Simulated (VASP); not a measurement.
Here is a VASP 6.6.1 calculation.

INCAR

```
ALGO = Normal
EDIFF = 1E-6
ENCUT = 500
GGA = PE
GGA_COMPAT = False
ISIF = 2
ISMEAR = 0
LASPH = True
LCHARG = True
LELF = True
LREAL = False
LVHAR = True
LWAVE = False
NBANDS = 20
NELM = 120
PREC = Accurate
SIGMA = 0.2
```

KPOINTS

```
k-points
0
Gamma
  6 6 6
```

Contents of POSCAR:

```
Pt2Cl
1.0
    1.5922021696      0.9192583512      5.9636907086
   -1.5922021696      0.9192583512      5.9636907086
    0.0000000000     -1.8385167024      5.9636907086
Pt Cl
2 1
Direct
    0.7810305777      0.7810305777      0.7810305777
    0.2189694223      0.2189694223      0.2189694223
    0.0000000000      0.0000000000      0.0000000000
```

Potentials or basis: VASP PAW PBE potentials, release 64 (Pt, Cl).

Command:

```sh
$ cat potpaw_PBE.64/Pt/POTCAR potpaw_PBE.64/Cl/POTCAR > POTCAR
$ mpirun -np 1 vasp_std > vasp.out
```

Q: Predict the band gap on the k mesh.

A: Zero (an odd number of electrons rules out a gap without spin polarisation).

Q: Predict the largest force.

A: 0.004 eV/Å.

Q: Predict the pressure.

A: 0.0 GPa.

Forces on the atoms (eV/Å):
```
Pt   0.000  0.000 -0.004
Pt   0.000  0.000  0.004
Cl   0.000  0.000  0.000
```

Caveat: the k points lie up to 0.38 Å⁻¹ apart, too coarse for converged energies and pressures of a metal; spin-orbit coupling is left out, which moves the levels of the heavy elements.

Time and hardware: the PBE single point behind this (3 atoms in its input) took 76 s of wall time on one MPI rank of Intel Xeon 8481C. The host was shared with other jobs.
